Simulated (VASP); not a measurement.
Runs of VASP 6.6.1 on Sr2SeO. It takes space group P4/mmm (No. 123, tetragonal). Conventional cell: a = 4.132 Å, b = 4.132 Å, c = 5.851 Å, α = 90.00°, β = 90.00°, γ = 90.00°. O (site symmetry 4/mmm) has 6 Sr at 2.92 to 2.93 Å within 3.8 Å. Sr (site symmetry 4/mmm) has 4 Se at 2.92 Å and 2 O at 2.93 Å within 3.8 Å. Sr (site symmetry 4/mmm) has 4 O at 2.92 Å and 2 Se at 2.93 Å within 3.8 Å. Se (site symmetry 4/mmm) has 6 Sr at 2.92 to 2.93 Å within 3.8 Å. 

| level | smearing | gap on the mesh (eV) | pressure (GPa) |
| --- | --- | --- | --- |
| PBE | methfessel-paxton 0.272 eV | 1.97 | 0.9 |
| PBE | gaussian 0.01 eV | 1.97 | 1.0 |
| PBE | methfessel-paxton 0.05 eV | 1.97 | 1.0 |
| PBE | gaussian 0.2 eV | 1.97 | 1.0 |
| PBE+D4 | gaussian 0.01 eV | 1.97 | (a) |
| PBE+D3(BJ) | gaussian 0.01 eV | 1.97 | -0.7 |

Alike in all rows: task single point; potentials or basis VASP PAW PBE potentials, release 64 (O, Sr_sv, Se); no spin polarisation; cell as given; k mesh 4 × 4 × 4; cutoff (eV) 600.

Problem. Fill in the values left out.

Solution. (a) -0.2.

A k mesh can miss the band edges, and the runs leave out spin-orbit coupling on Se, Sr.

Wall-clock times with 4 atoms in the input: PBE+D4 single point, 46 s; PBE single point (4 runs), 43 to 75 s each; PBE+D3(BJ) single point, 86 s. They ran on one MPI rank of Intel Xeon (Emerald Rapids) or Intel Xeon 8481C. Launch command: `mpirun -np 1 vasp_std > vasp.out`. Each time covers all that its run computed. The hosts were shared with other jobs, which can slow a run.
